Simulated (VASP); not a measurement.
# GaP in VASP: notebook

The runs below take GaP through single point, with LDA.

All numbers are computed with VASP 6.6.1; they aren't measurements. Logs are shortened: lines on timing, memory, paths and dates and some standing lists are left out, and cuts for length are marked.

## Step 1: The cell of the first run

The cell holds a slab with vacuum, 2 atoms: a = 3.881 Å, b = 3.881 Å, c = 28.000 Å, α = 90.00°, β = 90.00°, γ = 120.00°.

## Step 2: Single point, LDA

Contents of INCAR:

```
SYSTEM = GaP
  PREC = Accurate
  ENCUT = 400
  EDIFF = 1E-6
  ISMEAR = 0
  SIGMA = 0.02
  LREAL = .FALSE.
  LASPH = .TRUE.
  NELM = 120
  ALGO = Normal
  ISIF = 2
  LWAVE = .FALSE.
  LCHARG = .FALSE.
  LDIPOL = .TRUE.
  IDIPOL = 3
  DIPOL = 0.5 0.5 0.500
  GGA = CA
  NBANDS = 16
  GGA_COMPAT = .FALSE.
  NELMDL = -8
```

Contents of KPOINTS:

```
regular mesh
0
G
  9 9 1
  0 0 0
```

Contents of POSCAR:

```
GaP
1.0
    3.8810000000      0.0000000000      0.0000000000
   -1.9405000000      3.3610445921      0.0000000000
    0.0000000000      0.0000000000     28.0000000000
Ga P
1 1
Direct
    0.3333333333      0.6666666667      0.5178571429
    0.6666666667      0.3333333333      0.4821428571
```

Potentials or basis: VASP PAW LDA potentials, release 64 (Ga_d, P).

Command:

```bash
cat potpaw_LDA.64/Ga_d/POTCAR potpaw_LDA.64/P/POTCAR > POTCAR
mpirun -np 1 vasp_std > vasp.out
```

OUTCAR:

```text
SYSTEM = GaP
   PREC = Accurate
   ENCUT = 400
   EDIFF = 1E-6
   ISMEAR = 0
   LREAL = .FALSE.
   LASPH = .TRUE.
   NELM = 120
   ISIF = 2
   GGA = CA
   NELMDL = -8

 ion  position               nearest neighbor table
   1  0.333  0.667  0.518-   2 2.45   2 2.45   2 2.45
   2  0.667  0.333  0.482-   1 2.45   1 2.45   1 2.45

  LATTYP: Found a hexagonal cell.
 ALAT       =     3.8810000000
 C/A-ratio  =     7.2146354032

  Lattice vectors:

 A1 = (   3.8810000000,   0.0000000000,   0.0000000000)
 A2 = (  -1.9405000000,   3.3610445921,   0.0000000000)
 A3 = (   0.0000000000,   0.0000000000,  28.0000000000)

Analysis of symmetry for initial positions (statically):
=====================================================================
 Subroutine PRICEL returns:
 Original cell was already a primitive cell.

 Routine SETGRP: Setting up the symmetry group for a
 hexagonal supercell.

 Subroutine GETGRP returns: Found  6 space group operations
 (whereof  6 operations were pure point group operations)
 out of a pool of 24 trial point group operations.

The static configuration has the point symmetry C_3v.

Analysis of symmetry for dynamics (positions and initial velocities):
=====================================================================
 Subroutine PRICEL returns:
 Original cell was already a primitive cell.

 Routine SETGRP: Setting up the symmetry group for a
 hexagonal supercell.

 Subroutine GETGRP returns: Found  6 space group operations
 (whereof  6 operations were pure point group operations)
 out of a pool of 24 trial point group operations.

The dynamic configuration has the point symmetry C_3v.

 Subroutine INISYM returns: Found  6 space group operations
 (whereof  6 operations are pure point group operations),
 and found     1 'primitive' translations

----------------------------------------------------------------------------------------

                                     Primitive cell

  volume of cell :     365.2380

  direct lattice vectors                    reciprocal lattice vectors
     3.881000000  0.000000000  0.000000000     0.257665550  0.148763275  0.000000000
    -1.940500000  3.361044592  0.000000000     0.000000000  0.297526549  0.000000000
     0.000000000  0.000000000 28.000000000     0.000000000  0.000000000  0.035714286

  length of vectors
     3.881000000  3.881000000 28.000000000     0.297526549  0.297526549  0.035714286

  position of ions in fractional coordinates (direct lattice)
     0.333333333  0.666666667  0.517857143
     0.666666667  0.333333333  0.482142857

  ion indices of the primitive-cell ions
   primitive index   ion index
                 1           1
                 2           2

----------------------------------------------------------------------------------------

 KPOINTS: regular mesh

Automatic generation of k-mesh.
 Grid dimensions read from file:
 generate k-points for:    9    9    1

 Generating k-lattice:

  Cartesian coordinates                     Fractional coordinates (reciprocal lattice)
     0.028629506  0.016529253  0.000000000     0.111111111  0.000000000  0.000000000
     0.000000000  0.033058505  0.000000000     0.000000000  0.111111111  0.000000000
     0.000000000  0.000000000  0.035714286     0.000000000  0.000000000  1.000000000

  Length of vectors
     0.033058505  0.033058505  0.035714286

  Shift w.r.t. Gamma in fractional coordinates (k-lattice)
     0.000000000  0.000000000  0.000000000

 Subroutine IBZKPT returns following result:
 ===========================================

 Found     12 irreducible k-points:

 Following reciprocal coordinates:
            Coordinates               Weight
  0.000000  0.000000  0.000000      1.000000
  0.111111  0.000000  0.000000      6.000000
  0.222222  0.000000  0.000000      6.000000
  0.333333  0.000000  0.000000      6.000000
  0.444444  0.000000  0.000000      6.000000
  0.111111  0.111111  0.000000      6.000000
  0.222222  0.111111  0.000000     12.000000
  0.333333  0.111111  0.000000     12.000000
  0.444444  0.111111  0.000000      6.000000
  0.222222  0.222222  0.000000      6.000000
  0.333333  0.222222  0.000000     12.000000
  0.333333  0.333333  0.000000      2.000000
   k-points           NKPTS =     12   k-points in BZ     NKDIM =     12   number of bands    NBANDS=     16
   number of dos      NEDOS =    301   number of ions     NIONS =      2
   total plane-waves  NPLWV = 150528
   dimension x,y,z NGX =    28 NGY =   28 NGZ =  192
   dimension x,y,z NGXF=    56 NGYF=   56 NGZF=  384
   ions per type =               1   1
   NGX,Y,Z   is equivalent  to a cutoff of  11.99, 11.99, 11.40 a.u.
   NGXF,Y,Z  is equivalent  to a cutoff of  23.99, 23.99, 22.80 a.u.
 SYSTEM =  GaP
   PREC   = accura    normal or accurate (medium, high low for compatibility)
   ISTART =      0    job   : 0-new  1-cont  2-samecut
   ICHARG =      2    charge: 1-file 2-atom 10-const
   ISPIN  =      1    spin polarized calculation?
   LNONCOLLINEAR =      F non collinear calculations
   LSORBIT =      F    spin-orbit coupling
   LASPH  =      T    aspherical Exc in radial PAW
   ENCUT  =  400.0 eV  29.40 Ry    5.42 a.u.   6.33  6.33 45.66*2*pi/ulx,y,z
   NELM   =    120;   NELMIN=  2; NELMDL= -8     # of ELM steps
   EDIFF  = 0.1E-05   stopping-criterion for ELM
   LREAL  =      F    real-space projection
   EDIFFG = 0.1E-04   stopping-criterion for IOM
   NSW    =      0    number of steps for IOM
   IBRION =     -1    ionic relax: 0-MD 1-quasi-New 2-CG
   NFREE  =      0    steps in history (QN), initial steepest desc. (CG)
   ISIF   =      2    stress and relaxation
   ISYM   =      2    0-nonsym 1-usesym 2-fastsym
   POTIM  = 0.5000    time-step for ionic-motion
   TEBEG  =    0.0;   TEEND  =   0.0 temperature during run
   PSTRESS=    0.0 pullay stress
   NELECT =      18.0000    total number of electrons
   NUPDOWN=      -1.0000    fix difference up-down
   EMIN   =  10.00;   EMAX   =-10.00  energy-range for DOS
   EFERMI =   0.00;   METHOD = LEGACY
   ISMEAR =     0;   SIGMA  =   0.02  broadening in eV -4-tet -1-fermi 0-gaus
   EFERMI_NEDOS =   21; number of points for ismear=-14 and -15
   IALGO  =     38    algorithm
   IMIX   =      4    mixing-type and parameters
     AMIX     =   0.40;   BMIX     =  1.00
     AMIX_MAG =   1.60;   BMIX_MAG =  1.00
  volume/ion in A,a.u.               =     182.62      1232.37
  Fermi-wavevector in a.u.,A,eV,Ry     =   0.600215  1.134242  4.901612  0.360258
  Thomas-Fermi vector in A             =   1.651990
   LORBIT       =      0    0 simple, 1 ext, 2 COOP (PROOUT), +10 PAW based schemes
   GGA     = CA    functional components
   LHFCALC =     F    Hartree Fock is set to
   AEXX    =    0.0000 exact exchange contribution
   IVDW    =     0    specifies the selected vdW correction
   LEPSILON=     F    determine dielectric tensor
   LRPA    =     F    only Hartree local field effects (RPA)
 non-spin polarized calculation
 Gauss-broadening in eV      SIGMA  =   0.02
  energy-cutoff  :      400.00
  volume of cell :      365.24
 maximum number of plane-waves:      6657
 NGX is ok and might be reduce to    28
   NGX = 13   NGY = 13   NGZ = 91

 dipolmoment           0.000000      0.000000      0.000004 electrons x Angstroem

 number of electron      17.9999996 magnetization

 dipolmoment           0.000000      0.000000     -0.107513 electrons x Angstroem

 Free energy of the ion-electron system (eV)
  ---------------------------------------------------
  ext. energy  EPLUGINS =         0.00000000
  ---------------------------------------------------
  free energy    TOTEN  =        -8.59877031 eV

  energy without entropy =       -8.59877031  energy(sigma->0) =       -8.59877031

 E-fermi :  -3.3914     XC(G=0):  -1.6968

 val. band max:       -3.5287302584   @ k =   0.0000   0.0000   0.0000
 cond. band min:      -3.0773843009   @ k =   0.3333   0.3333   0.0000
 fundamental gap:      0.4513459574
 Fermi energy:        -3.3913988232

 k-point     1 :       0.0000    0.0000    0.0000
  band No.  band energies     occupation
      1     -18.3299      2.00000
      2     -18.2773      2.00000
      3     -18.2773      2.00000
      4     -18.1745      2.00000
      5     -18.1745      2.00000
      6     -14.3843      2.00000
[... 8 lines left out ...]
     15       1.2890      0.00000
     16       1.4920      0.00000

 k-point     2 :       0.1111    0.0000    0.0000
  band No.  band energies     occupation
      1     -18.3275      2.00000
      2     -18.2817      2.00000
      3     -18.2776      2.00000
      4     -18.1763      2.00000
      5     -18.1704      2.00000
      6     -14.2557      2.00000
[... 8 lines left out ...]
     15       1.6457      0.00000
     16       1.6708      0.00000

 k-point     3 :       0.2222    0.0000    0.0000
  band No.  band energies     occupation
      1     -18.3229      2.00000
      2     -18.2913      2.00000
      3     -18.2784      2.00000
      4     -18.1807      2.00000
      5     -18.1600      2.00000
      6     -13.8856      2.00000
[... 8 lines left out ...]
     15       2.1192      0.00000
     16       2.4009      0.00000

 k-point     4 :       0.3333    0.0000    0.0000
  band No.  band energies     occupation
      1     -18.3232      2.00000
      2     -18.2969      2.00000
      3     -18.2794      2.00000
      4     -18.1853      2.00000
      5     -18.1479      2.00000
      6     -13.3408      2.00000
[... 8 lines left out ...]
     15       2.7987      0.00000
     16       2.8770      0.00000

 k-point     5 :       0.4444    0.0000    0.0000
  band No.  band energies     occupation
      1     -18.3278      2.00000
      2     -18.2964      2.00000
      3     -18.2802      2.00000
      4     -18.1881      2.00000
      5     -18.1400      2.00000
      6     -12.8373      2.00000
[... 8 lines left out ...]
     15       3.0890      0.00000
     16       3.4321      0.00000

 k-point     6 :       0.1111    0.1111    0.0000
  band No.  band energies     occupation
      1     -18.3239      2.00000
      2     -18.2885      2.00000
      3     -18.2784      2.00000
      4     -18.1789      2.00000
      5     -18.1637      2.00000
      6     -14.0058      2.00000
[... 8 lines left out ...]
     15       1.9552      0.00000
     16       2.0299      0.00000

 k-point     7 :       0.2222    0.1111    0.0000
  band No.  band energies     occupation
      1     -18.3214      2.00000
      2     -18.2957      2.00000
      3     -18.2799      2.00000
      4     -18.1823      2.00000
      5     -18.1536      2.00000
      6     -13.5426      2.00000
[... 8 lines left out ...]
     15       2.1623      0.00000
     16       2.6631      0.00000

 k-point     8 :       0.3333    0.1111    0.0000
  band No.  band energies     occupation
      1     -18.3247      2.00000
      2     -18.2966      2.00000
      3     -18.2814      2.00000
      4     -18.1850      2.00000
      5     -18.1449      2.00000
      6     -12.9872      2.00000
[... 8 lines left out ...]
     15       2.8900      0.00000
     16       3.4895      0.00000

 k-point     9 :       0.4444    0.1111    0.0000
  band No.  band energies     occupation
      1     -18.3272      2.00000
      2     -18.2956      2.00000
      3     -18.2821      2.00000
      4     -18.1859      2.00000
      5     -18.1414      2.00000
      6     -12.6879      2.00000
[... 8 lines left out ...]
     15       3.7340      0.00000
     16       3.8477      0.00000

 k-point    10 :       0.2222    0.2222    0.0000
  band No.  band energies     occupation
      1     -18.3223      2.00000
      2     -18.2966      2.00000
      3     -18.2829      2.00000
      4     -18.1819      2.00000
      5     -18.1490      2.00000
      6     -13.0488      2.00000
[... 8 lines left out ...]
     15       2.6245      0.00000
     16       3.1784      0.00000

 k-point    11 :       0.3333    0.2222    0.0000
  band No.  band energies     occupation
      1     -18.3244      2.00000
      2     -18.2950      2.00000
      3     -18.2852      2.00000
      4     -18.1806      2.00000
      5     -18.1471      2.00000
      6     -12.6113      2.00000
[... 8 lines left out ...]
     15       3.5927      0.00000
     16       3.8735      0.00000

 k-point    12 :       0.3333    0.3333    0.0000
  band No.  band energies     occupation
      1     -18.3239      2.00000
      2     -18.2941      2.00000
      3     -18.2871      2.00000
      4     -18.1772      2.00000
      5     -18.1498      2.00000
      6     -12.4378      2.00000
[... 8 lines left out ...]
     15       3.7914      0.00000
     16       4.6244      0.00000

------------------------ aborting loop because EDIFF is reached ----------------------------------------

 vacuum level on the upper side and lower side of the slab       (xc-potential included)        -0.737         0.724

  FORCE on cell =-STRESS in cart. coord.  units (eV):
  Direction    XX          YY          ZZ          XY          YZ          ZX
  --------------------------------------------------------------------------------------
  -------------------------------------------------------------------------------------
  Total       -2.4824972     -2.4824972     -2.5465774     -0.0000000      0.0000000      0.0000000
  in kB      -10.8898876    -10.8898876    -11.1709864     -0.0000000      0.0000000      0.0000000
  external PRESSURE =     -10.9835872 kB  Pullay stress =       0.0000000 kB

 VOLUME and BASIS-vectors are now :
 -----------------------------------------------------------------------------
  energy-cutoff  :      400.00
  volume of cell :      365.24
      direct lattice vectors                 reciprocal lattice vectors
     3.881000000  0.000000000  0.000000000     0.257665550  0.148763275  0.000000000
    -1.940500000  3.361044592  0.000000000     0.000000000  0.297526549  0.000000000
     0.000000000  0.000000000 28.000000000     0.000000000  0.000000000  0.035714286

 POSITION                                       TOTAL-FORCE (eV/Angst)
 -----------------------------------------------------------------------------------
     -0.00000      2.24070     14.50000        -0.000000      0.000000     -2.491547
      1.94050      1.12035     13.50000         0.000000     -0.000000      2.491547
 -----------------------------------------------------------------------------------
    total drift:                               -0.000000      0.000000      0.000874

  FREE ENERGIE OF THE ION-ELECTRON SYSTEM (eV)
  ---------------------------------------------------
  free  energy   TOTEN  =        -8.5987703085 eV

  energy  without entropy=       -8.5987703085  energy(sigma->0) =       -8.59877031

 vacuum level on the upper side and lower side of the slab         0.255         1.748
```

Run time: 90 s. Hardware: 1 thread of Intel Xeon 8481C, shared host; peak memory 0.31 GiB.

Results:

```
Free energy            : -8.5988 eV
Largest force          : 2.492 eV/Å
Band gap on the k mesh : 0.45 eV (least direct gap 1.01 eV)
```

Forces on the atoms (eV/Å):
```
Ga   0.000  0.000 -2.492
P    0.000  0.000  2.492
```

Levels at points of the mesh, in eV from the valence-band top:
| k point | band 7 | band 8 | band 9 | band 10 | band 11 | band 12 |
| --- | --- | --- | --- | --- | --- | --- |
| (0.00, 0.00, 0.00) | -3.87 | 0.00 | 0.00 | 1.01 | 2.48 | 3.86 |

Caveat: semilocal functionals underestimate gaps, and a narrow one can read as zero.

## Step 3: Single point, LDA

This run uses another cell than the first one.

Contents of INCAR:

```
SYSTEM = GaP
PREC = Accurate
ENCUT = 400
EDIFF = 1E-6
ISMEAR = 0
SIGMA = 0.02
LREAL = .FALSE.
LASPH = .TRUE.
NELM = 120
ALGO = Normal
ISIF = 2
LWAVE = .FALSE.
LCHARG = .FALSE.
LDIPOL = .TRUE.
IDIPOL = 3
DIPOL = 0.5 0.5 0.500
NBANDS = 16
GGA_COMPAT = .FALSE.
NELMDL = -8
```

Contents of KPOINTS:

```
Automatic mesh
0
G
  9 9 1
  0 0 0
```

Contents of POSCAR:

```
GaP
1.0
    3.7330000000      0.0000000000      0.0000000000
   -1.8665000000      3.2328728323      0.0000000000
    0.0000000000      0.0000000000     28.0000000000
Ga P
1 1
Direct
    0.3333333333      0.6666666667      0.5127500000
    0.6666666667      0.3333333333      0.4872500000
```

Potentials or basis: VASP PAW LDA potentials, release 64 (Ga_d, P).

Command:

```bash
cat potpaw_LDA.64/Ga_d/POTCAR potpaw_LDA.64/P/POTCAR > POTCAR
mpirun -np 1 vasp_std > vasp.out
```

It took 53 s on 1 thread of Intel Xeon 8481C, shared host; peak memory 0.27 GiB.

It converged, with:

```yaml
Free_energy: -9.1719 eV
Largest_force: 0.862 eV/Å
Band_gap_on_the_k_mesh: 1.35 eV (least direct gap 1.85 eV)
```

Forces on the atoms (eV/Å):
```
Ga   0.000  0.000 -0.862
P    0.000  0.000  0.862
```

Levels at points of the mesh, in eV from the valence-band top:
```tsv
k point	band 7	band 8	band 9	band 10	band 11	band 12
(0.00, 0.00, 0.00)	-3.25	0.00	0.00	2.03	3.21	4.50
```

## Step 4: Single point, LDA

This run uses another cell than the first one.

Contents of INCAR:

```
ALGO = Normal
DIPOL = 0.5 0.5 0.500
EDIFF = 1E-6
ENCUT = 400
GGA_COMPAT = False
IDIPOL = 3
ISIF = 2
ISMEAR = 0
LASPH = True
LCHARG = True
LDIPOL = True
LELF = True
LREAL = False
LVACPOTAV = True
LVHAR = True
LWAVE = False
NBANDS = 16
NELM = 120
NELMDL = -8
PREC = Accurate
SIGMA = 0.02
```

Contents of KPOINTS:

```
k-points
0
Gamma
  9 9 1
```

Contents of POSCAR:

```
GaP
1.0
    3.6350000000      0.0000000000      0.0000000000
   -1.8175000000      3.1480023428      0.0000000000
    0.0000000000      0.0000000000     28.0000000000
Ga P
1 1
Direct
    0.3333333333      0.6666666667      0.5076607143
    0.6666666667      0.3333333333      0.4923392857
```

Command:

```bash
cat potpaw_LDA.64/Ga_d/POTCAR potpaw_LDA.64/P/POTCAR > POTCAR
mpirun -np 1 vasp_std > vasp.out
```

Wall time 56 s (1 thread of Intel Xeon 8481C, shared host); peak memory 0.26 GiB.

Results (log left out):

```yaml
Free_energy: -9.0889 eV
Largest_force: 0.354 eV/Å
Band_gap_on_the_k_mesh: 2.14 eV (least direct gap 2.14 eV)
```

Forces on the atoms (eV/Å):
```
Ga   0.000  0.000  0.354
P    0.000  0.000 -0.354
```

Levels at points of the mesh, in eV from the valence-band top:
| k point | band 6 | band 7 | band 8 | band 9 | band 10 | band 11 | band 12 | band 13 |
| --- | --- | --- | --- | --- | --- | --- | --- | --- |
| (0.00, 0.00, 0.00) | -11.70 | -2.85 | 0.00 | 0.00 | 3.04 | 3.99 | 5.15 | 5.34 |

## Step 5: Single point, LDA

This run uses another cell than the first one.

Contents of INCAR:

```
PREC = Accurate
ENCUT = 400
EDIFF = 1E-6
ISMEAR = 0
SIGMA = 0.02
LREAL = F
LASPH = T
NELM = 120
ALGO = Normal
ISIF = 2
LWAVE = F
LCHARG = T
LDIPOL = T
IDIPOL = 3
DIPOL = 0.5 0.5 0.500
LELF = T
LVHAR = T
LVACPOTAV = T
NBANDS = 16
GGA_COMPAT = F
NELMDL = -8
```

Contents of KPOINTS:

```
regular mesh
0
Gamma
  9 9 1
```

Contents of POSCAR:

```
GaP
1.0
    3.8320000000      0.0000000000      0.0000000000
   -1.9160000000      3.3186093473      0.0000000000
    0.0000000000      0.0000000000     28.0000000000
Ga P
1 1
Direct
    0.3333333333      0.6666666667      0.5178571429
    0.6666666667      0.3333333333      0.4821428571
```

Command:

```bash
cat potpaw_LDA.64/Ga_d/POTCAR potpaw_LDA.64/P/POTCAR > POTCAR
mpirun -np 1 vasp_std > vasp.out
```

It took 75 s on 1 thread of Intel Xeon 8481C, shared host; peak memory 0.31 GiB.

The run converged. Its results:

```
Free energy            : -8.6532 eV
Largest force          : 2.469 eV/Å
Band gap on the k mesh : 0.39 eV (least direct gap 0.93 eV)
```

Forces in eV/Å, atoms in the order of the input:
```
Ga   0.000  0.000 -2.469
P    0.000  0.000  2.469
```

Levels at points of the mesh, in eV from the valence-band top:
```tsv
k point	band 7	band 8	band 9	band 10	band 11	band 12
(0.00, 0.00, 0.00)	-4.00	0.00	0.00	0.93	2.59	3.75
```

Caveat: semilocal functionals underestimate gaps, and a narrow one can read as zero.

(Continued in part 2 of 2.)
